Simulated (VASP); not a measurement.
# NaB2 (Fd-3m) in VASP: single point with PBE

Aim: the single point of NaB2 with PBE.

Everything below comes from runs of VASP 6.6.1. Logs are shortened: lines on timing, memory, paths and dates and some standing lists are left out, and cuts for length are marked.

**1. The cell of the first run**

It takes space group Fd-3m (No. 227, cubic). The conventional cell has a = 6.073 Å, b = 6.073 Å, c = 6.073 Å, α = 90.00°, β = 90.00°, γ = 90.00°. Na (site symmetry -43m) has 12 B at 2.52 Å and 4 Na at 2.63 Å within 3.3 Å. B (site symmetry -3m) has 6 B at 2.15 Å and 6 Na at 2.52 Å within 2.8 Å.

**2. Single point, PBE**

INCAR

```
ALGO     = Normal         # electronic algorithm
EDIFF    = 1E-6           # SCF threshold, eV
ENCUT    = 500            # plane-wave cutoff, eV
GGA      = PE             # functional
GGA_COMPAT= F            
ISIF     = 2              # what is computed and relaxed
ISMEAR   = 0              # smearing method
LASPH    = T              # aspherical terms in the spheres
LCHARG   = F              # write CHGCAR
LREAL    = F              # projectors in reciprocal space
LWAVE    = F              # write WAVECAR
NBANDS   = 22             # bands
NELM     = 120            # most SCF steps
PREC     = Accurate       # precision mode
SIGMA    = 0.1            # smearing width, eV
```

KPOINTS

```
k-points
0
Gamma
  10 10 10
```

POSCAR

```
NaB2
1.0
    0.0000000000      3.0364223019      3.0364223019
    3.0364223019      0.0000000000      3.0364223019
    3.0364223019      3.0364223019      0.0000000000
Na B
2 4
Direct
    0.0000000000      0.0000000000      0.0000000000
    0.2500000000      0.2500000000      0.2500000000
    0.6250000000      0.6250000000      0.1250000000
    0.6250000000      0.1250000000      0.6250000000
    0.6250000000      0.6250000000      0.6250000000
    0.1250000000      0.6250000000      0.6250000000
```

Potentials or basis: VASP PAW PBE potentials, release 64 (Na_pv, B).

Command:

```sh
$ cat potpaw_PBE.64/Na_pv/POTCAR potpaw_PBE.64/B/POTCAR > POTCAR
$ mpirun -np 1 vasp_std > vasp.out
```

OUTCAR:

```text
EDIFF = 1E-6
   ENCUT = 500
   GGA = PE
   ISIF = 2
   ISMEAR = 0
   LASPH = T
   LREAL = F
   NELM = 120
   PREC = Accurate

 ion  position               nearest neighbor table
   1  0.000  0.000  0.000-   2 2.63   2 2.63   2 2.63   2 2.63
   2  0.250  0.250  0.250-   1 2.63   1 2.63   1 2.63   1 2.63
   3  0.625  0.625  0.125-   5 2.15   4 2.15   5 2.15   6 2.15   4 2.15   6 2.15
   4  0.625  0.125  0.625-   5 2.15   3 2.15   3 2.15   5 2.15   6 2.15   6 2.15
   5  0.625  0.625  0.625-   3 2.15   4 2.15   6 2.15   3 2.15   4 2.15   6 2.15
   6  0.125  0.625  0.625-   5 2.15   3 2.15   4 2.15   3 2.15   4 2.15   5 2.15

  LATTYP: Found a face centered cubic cell.
 ALAT       =     6.0728446038

  Lattice vectors:

 A1 = (   0.0000000000,   3.0364223019,   3.0364223019)
 A2 = (   3.0364223019,   0.0000000000,   3.0364223019)
 A3 = (   3.0364223019,   3.0364223019,   0.0000000000)

Analysis of symmetry for initial positions (statically):
=====================================================================
 Subroutine PRICEL returns:
 Original cell was already a primitive cell.

 Routine SETGRP: Setting up the symmetry group for a
 face centered cubic supercell.

 Subroutine GETGRP returns: Found 48 space group operations
 (whereof 24 operations were pure point group operations)
 out of a pool of 48 trial point group operations.

The static configuration has the point symmetry T_d .
 The point group associated with its full space group is O_h .

Analysis of symmetry for dynamics (positions and initial velocities):
=====================================================================
 Subroutine PRICEL returns:
 Original cell was already a primitive cell.

 Routine SETGRP: Setting up the symmetry group for a
 face centered cubic supercell.

 Subroutine GETGRP returns: Found 48 space group operations
 (whereof 24 operations were pure point group operations)
 out of a pool of 48 trial point group operations.

The dynamic configuration has the point symmetry T_d .
 The point group associated with its full space group is O_h .

 Subroutine INISYM returns: Found 48 space group operations
 (whereof 24 operations are pure point group operations),
 and found     1 'primitive' translations

----------------------------------------------------------------------------------------

                                     Primitive cell

  volume of cell :      55.9908

  direct lattice vectors                    reciprocal lattice vectors
[... 98 lines left out ...]
   NSW    =      0    number of steps for IOM
   IBRION =     -1    ionic relax: 0-MD 1-quasi-New 2-CG
   NFREE  =      0    steps in history (QN), initial steepest desc. (CG)
   ISIF   =      2    stress and relaxation
   ISYM   =      2    0-nonsym 1-usesym 2-fastsym
   POTIM  = 0.5000    time-step for ionic-motion
   TEBEG  =    0.0;   TEEND  =   0.0 temperature during run
   PSTRESS=    0.0 pullay stress
   NELECT =      26.0000    total number of electrons
   NUPDOWN=      -1.0000    fix difference up-down
   EMIN   =  10.00;   EMAX   =-10.00  energy-range for DOS
   EFERMI =   0.00;   METHOD = LEGACY
   ISMEAR =     0;   SIGMA  =   0.10  broadening in eV -4-tet -1-fermi 0-gaus
   EFERMI_NEDOS =   21; number of points for ismear=-14 and -15
   IALGO  =     38    algorithm
   IMIX   =      4    mixing-type and parameters
     AMIX     =   0.40;   BMIX     =  1.00
     AMIX_MAG =   1.60;   BMIX_MAG =  1.00
  volume/ion in A,a.u.               =       9.33        62.97
  Fermi-wavevector in a.u.,A,eV,Ry     =   1.267731  2.395664 21.866493  1.607142
  Thomas-Fermi vector in A             =   2.400863
   LORBIT       =      0    0 simple, 1 ext, 2 COOP (PROOUT), +10 PAW based schemes
   GGA     = PE    functional components
   LHFCALC =     F    Hartree Fock is set to
   AEXX    =    0.0000 exact exchange contribution
   IVDW    =     0    specifies the selected vdW correction
   LEPSILON=     F    determine dielectric tensor
   LRPA    =     F    only Hartree local field effects (RPA)
 non-spin polarized calculation
 Gauss-broadening in eV      SIGMA  =   0.10
  energy-cutoff  :      500.00
  volume of cell :       55.99
 maximum number of plane-waves:      1440
   NGX = 15   NGY = 15   NGZ = 15

 number of electron      25.9999985 magnetization

 Free energy of the ion-electron system (eV)
  ---------------------------------------------------
  ext. energy  EPLUGINS =         0.00000000
  ---------------------------------------------------
  free energy    TOTEN  =       -22.58662048 eV

  energy without entropy =      -22.57760263  energy(sigma->0) =      -22.58211156

 E-fermi :   5.4265     XC(G=0): -11.1318

 val. band max:        5.4253680098   @ k =   0.2000   0.2000   0.0000
 cond. band min:       5.4483185297   @ k =  -0.2000   0.1000   0.0000
 fundamental gap:      0.0229505198
 Fermi energy:         5.4264662169

 k-point     1 :       0.0000    0.0000    0.0000
  band No.  band energies     occupation
      1     -18.1876      2.00000
      2     -18.1876      2.00000
      3     -18.1876      2.00000
      4     -17.9777      2.00000
      5     -17.9777      2.00000
      6     -17.9777      2.00000
[... 589 lines left out ...]
     21      14.7416      0.00000
     22      15.3520      0.00000

 [... further k-points ...]

------------------------ aborting loop because EDIFF is reached ----------------------------------------

  FORCE on cell =-STRESS in cart. coord.  units (eV):
  Direction    XX          YY          ZZ          XY          YZ          ZX
  --------------------------------------------------------------------------------------
  -------------------------------------------------------------------------------------
  Total        0.0708010      0.0708010      0.0708010     -0.0000000      0.0000000     -0.0000000
  in kB        2.0259718      2.0259718      2.0259718     -0.0000000      0.0000000     -0.0000000
  external PRESSURE =       2.0259718 kB  Pullay stress =       0.0000000 kB

 VOLUME and BASIS-vectors are now :
 -----------------------------------------------------------------------------
  energy-cutoff  :      500.00
  volume of cell :       55.99
      direct lattice vectors                 reciprocal lattice vectors
     0.000000000  3.036422302  3.036422302    -0.164667477  0.164667477  0.164667477
     3.036422302  0.000000000  3.036422302     0.164667477 -0.164667477  0.164667477
     3.036422302  3.036422302  0.000000000     0.164667477  0.164667477 -0.164667477

 POSITION                                       TOTAL-FORCE (eV/Angst)
 -----------------------------------------------------------------------------------
      0.00000      0.00000      0.00000         0.000000      0.000000      0.000000
      1.51821      1.51821      1.51821        -0.000000     -0.000000     -0.000000
      2.27732      2.27732      3.79553         0.000000      0.000000     -0.000000
      2.27732      3.79553      2.27732         0.000000      0.000000     -0.000000
      3.79553      3.79553      3.79553         0.000000      0.000000     -0.000000
      3.79553      2.27732      2.27732         0.000000      0.000000     -0.000000
 -----------------------------------------------------------------------------------
    total drift:                               -0.000000      0.000000      0.000000

  FREE ENERGIE OF THE ION-ELECTRON SYSTEM (eV)
  ---------------------------------------------------
  free  energy   TOTEN  =       -22.5866204848 eV

  energy  without entropy=      -22.5776026295  energy(sigma->0) =      -22.58211156
```

OSZICAR:

```text
N       E                     dE             d eps       ncg     rms          rms(c)
DAV:   1     0.188790534474E+03    0.18879E+03   -0.12715E+04  2138   0.133E+03
DAV:   2    -0.101381210270E+02   -0.19893E+03   -0.19105E+03  2174   0.366E+02
DAV:   3    -0.227608868225E+02   -0.12623E+02   -0.12406E+02  2580   0.859E+01
DAV:   4    -0.230107029786E+02   -0.24982E+00   -0.24870E+00  2580   0.116E+01
DAV:   5    -0.230143043857E+02   -0.36014E-02   -0.36006E-02  2450   0.143E+00    0.288E+00
DAV:   6    -0.226986823643E+02    0.31562E+00   -0.30294E-01  3126   0.471E+00    0.174E+00
DAV:   7    -0.225876564921E+02    0.11103E+00   -0.31290E-01  3212   0.414E+00    0.473E-01
DAV:   8    -0.225867464089E+02    0.91008E-03   -0.19990E-02  2272   0.142E+00    0.672E-02
DAV:   9    -0.225866234119E+02    0.12300E-03   -0.96300E-04  2930   0.483E-01    0.307E-02
DAV:  10    -0.225866194242E+02    0.39877E-05   -0.87255E-05  2590   0.796E-02    0.904E-03
DAV:  11    -0.225866206710E+02   -0.12469E-05   -0.40374E-06  2500   0.160E-02    0.133E-03
DAV:  12    -0.225866204848E+02    0.18623E-06   -0.21321E-07  1502   0.309E-03
   1 F= -.22586620E+02 E0= -.22582112E+02  d E =-.901786E-02
```

Run time: 39 s. Hardware: 1 thread of Intel Xeon 8481C, shared host; peak memory 0.19 GiB.

Results:

```
Free energy            : -22.5866 eV
Pressure               : 0.2 GPa
Band gap on the k mesh : zero (bands 13 and 14 overlap by 4.40 eV)
```

Levels at points of the mesh, in eV from the Fermi level:
```
           k point  band 9  band 10  band 11  band 12  band 13  band 14  band 15  band 16  band 17  band 18
(0.00, 0.00, 0.00)   -3.21    -3.21    -3.21    -1.75    -1.75    -1.75    -0.84    -0.84     5.22     7.99
(0.50, 0.00, 0.00)   -5.05    -3.81    -3.81    -2.36    -2.36     2.51     2.51     3.61     4.53     4.53
(0.50, 0.50, 0.00)   -5.21    -5.21    -3.93    -3.93     2.65     2.65     2.77     2.77     4.36     4.36
```

The gap in the log of VASP goes by the Fermi energy; the results here count the filled bands.